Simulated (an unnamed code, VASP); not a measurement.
One calculation of InP, two programs

File INCAR:

```
SYSTEM = InP
ALGO = Normal ; EDIFF = 1E-7
EDIFFG = -0.002 ; ENCUT = 450
GGA = CA ; GGA_COMPAT = .False.
IBRION = 2 ; ISIF = 2
ISMEAR = 0 ; LASPH = .True.
LCHARG = .False. ; LREAL = .False.
LWAVE = .False. ; NELM = 120
NELMIN = 4 ; NSW = 60
PREC = Accurate ; SIGMA = 0.02
```

KPOINTS

```
k-points
0
Gamma
  10 10 10
  0 0 0
```

File POSCAR:

```
InP
1.0
    0.0233088402      2.9077778195      2.8844689793
    2.9077778195      0.0233088402      2.8844689793
    2.9310866598      2.9310866598      0.0000000000
In P
1 1
Direct
    0.0000000000      0.0000000000      0.0000000000
    0.2500000000      0.2500000000      0.2500000000
```

Input for the unnamed code:

```yaml
crystal:
  lattice:
    - [0.0233088402, 2.9077778195, 2.8844689793]
    - [2.9077778195, 0.0233088402, 2.8844689793]
    - [2.9310866598, 2.9310866598, 0.0]
  atoms:
    - { symbol: In, position: [0.0, 0.0, 0.0] }
    - { symbol: P, position: [0.25, 0.25, 0.25] }
basis:
  ecutwfc: 420
kpoints:
  mp_grid: { grid: [10, 10, 10] }
hamiltonian:
  xc: lda
  pseudopotentials: { kind: paw }
scf:
  occupations: { method: gaussian, width: 0.02 }
output:
  forces: true
  stress: true
  eigenvalues: true
relax:
  adjacent_minimum: "off"
  f_tol: 0.002
  max_steps: 40
```

Change from the starting cell: strained cell.

Alike in both runs: task relaxation of the atoms; functional LDA; k mesh 10 × 10 × 10; occupations gaussian, width 0.02 eV; no spin polarisation.

|  | VASP | unnamed code |
| --- | --- | --- |
| version | VASP 6.6.1 | unnamed code |
| potentials or method | VASP PAW LDA potentials, release 64 (In_d, P) | scalar-relativistic, plane waves, PAW |
| plane-wave cutoff (eV) | 450 | 420 |
| valence electrons in the cell | 18 | 18 |

The unnamed code gave:

| Item | Value |
| --- | --- |
| gap on the k mesh at the Fermi level, each at its own relaxed structure (eV) | 0.60 |

Which values does VASP return?

gap on the k mesh at the Fermi level, each at its own relaxed structure (eV): 0.63.

LDA's correlation is that of Perdew and Zunger in VASP and of Perdew and Wang (1992) in the unnamed code. The unnamed code's warnings: stress scf threshold loose.

Cost of the runs:

- unnamed code: 9.6 s of wall time on 4 threads of an Intel Xeon Platinum 8124M (Skylake/Cascade Lake), started by `dft run input.yaml --threads 4 --pin off --max-ram 8192MiB --backend cpu --events-out ev --progress --plain --runs-dir out`.

Each time is that of a single run on a host shared with other jobs, which can slow it. The unnamed code's time covers its whole relaxation, of 4 steps. The unnamed code was a development build.
